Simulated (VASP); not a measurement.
Runs of VASP 6.6.1 on MnO. The structure is that of space group F-43m (No. 216), or close to it. The cells are those of the table. 

```tsv
level	potentials or basis	cell	gap on the mesh (eV)	pressure (GPa)	moment (μB)
r2SCAN	VASP PAW PBE potentials, release 64 (Mn_pv, O)	a = 3.362, b = 3.362, c = 3.370 Å, angles 120.0, 120.0, 60.0°, 2 atoms	-	1.4	5.00
PBE	VASP PAW PBE potentials, release 64 (Mn_pv, O)	a = 3.362, b = 3.362, c = 3.370 Å, angles 120.0, 120.0, 60.0°, 2 atoms	none	(b)	4.98
LDA	VASP PAW LDA potentials, release 64 (Mn_pv, O)	a = 3.409, b = 3.409, c = 3.417 Å, angles 120.0, 120.0, 60.0°, 2 atoms	none	-12.2	4.88
LDA	VASP PAW LDA potentials, release 64 (Mn_pv, O)	a = 3.432, b = 3.432, c = 3.440 Å, angles 120.0, 120.0, 60.0°, 2 atoms	none	(a)	4.93
PBE	VASP PAW PBE potentials, release 64 (Mn_pv, O)	a = 3.385, b = 3.385, c = 3.394 Å, angles 120.0, 120.0, 60.0°, 2 atoms	none	0.9	4.99
```

Alike in all rows: task single point; spin collinear, ferromagnetic start; k mesh 9 × 9 × 9; cutoff (eV) 520; smearing fermi-dirac 0.05 eV.

Task: Fill in the values left out.

Result: (a) -13.3; (b) 3.4.

Caveats: a cell with one magnetic atom can't hold antiferromagnetic order, which such compounds often take; semilocal functionals often make such compounds metallic where correlation or magnetic order opens a gap, which also shifts bond lengths; the PAW data sets were made with another functional, which shifts forces and pressure a little (some runs).

A gap of «none» marks levels without a gap at the run's occupations.

Wall times with 2 atoms in the input: LDA single point (2 runs), 1.8 to 2.1 min each on one MPI rank of Intel Xeon 6975P-C (Granite Rapids); PBE single point (2 runs), 3.3 to 3.8 min each on one MPI rank of AMD EPYC 7R13; r2SCAN single point, 7 min on one MPI rank of Intel Xeon 6975P-C (Granite Rapids). Launch command: `mpirun -np 1 vasp_std > vasp.out`. The times give a sense of scale, and aren't a controlled comparison. The hosts were shared with other jobs.
